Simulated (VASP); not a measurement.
Wanted: the native input for a VASP 6.6.1 run.

```
Task                   : single point
Functional             : r2SCAN
Potentials or basis    : VASP PAW PBE potentials, release 64 (Pt)
Cutoff                 : 550 eV
k mesh                 : 8 × 8 × 8
Occupations            : gaussian, width 0.05 eV
Spin                   : non-collinear spin, zero start, spin-orbit coupling
Starting moments       : [[0.0, 0.0, 0.0]] μB
Dipole correction      : no
Further INCAR settings : ALGO = Normal; EDIFF = 1e-06; NBANDS = 21
```

Pt:

```
CELL_PARAMETERS angstrom
0.00000 1.99214 1.99214
1.99214 0.00000 1.99214
1.99214 1.99214 0.00000
ATOMIC_POSITIONS crystal
Pt 0.00000 0.00000 0.00000
```

One way to write it, as run:

POSCAR

```
Pt
1.0
    0.0000000000      1.9921380941      1.9921380941
    1.9921380941      0.0000000000      1.9921380941
    1.9921380941      1.9921380941      0.0000000000
Pt
1
Direct
    0.0000000000      0.0000000000      0.0000000000
```

INCAR.step1

```
  PREC = Accurate
  ENCUT = 550
  ISMEAR = 0
  SIGMA = 0.05
  LREAL = False
  LASPH = True
  NELM = 200
  MAGMOM = 0 0 0
  LSORBIT = True
  GGA_COMPAT = False
  LMAXMIX = 4
  NBANDS = 21
  GGA = PE
  ALGO = Normal
  EDIFF = 1E-5
  LWAVE = True
  LCHARG = False
```

INCAR.step2

```
  PREC = Accurate
  ENCUT = 550
  EDIFF = 1E-6
  ISMEAR = 0
  SIGMA = 0.05
  LREAL = False
  LASPH = True
  NELM = 200
  ALGO = Normal
  ISIF = 2
  LWAVE = False
  LCHARG = True
  MAGMOM = 0 0 0
  LORBIT = 11
  LSORBIT = True
  GGA_COMPAT = False
  LORBMOM = True
  LMAXMIX = 4
  METAGGA = R2SCAN
  LMIXTAU = True
  LVHAR = True
  NBANDS = 21
  ISTART = 1
```

KPOINTS

```
regular mesh
0
Gamma
  8 8 8
```

Potentials or basis: VASP PAW PBE potentials, release 64 (Pt).

Launch:

```bash
$ cat potpaw_PBE.64/Pt/POTCAR > POTCAR
$ cp INCAR.step1 INCAR
$ mpirun -np 1 vasp_ncl > vasp.out
$ cp INCAR.step2 INCAR
$ mpirun -np 1 vasp_ncl > vasp.out
```

It gave:

| Quantity | Value |
| --- | --- |
| Pressure | -7.1 GPa |
| Net moment | 0.00 μB per cell |
| Valence electrons inside the program's atomic spheres | Pt 9.18 |

Caveat: the cell stands under tension; the PAW data sets were made with another functional, which shifts forces and pressure a little.

Wall time 97 s on 1 thread of Intel Xeon 8481C, with other jobs on the host, peak memory 0.22 GiB.
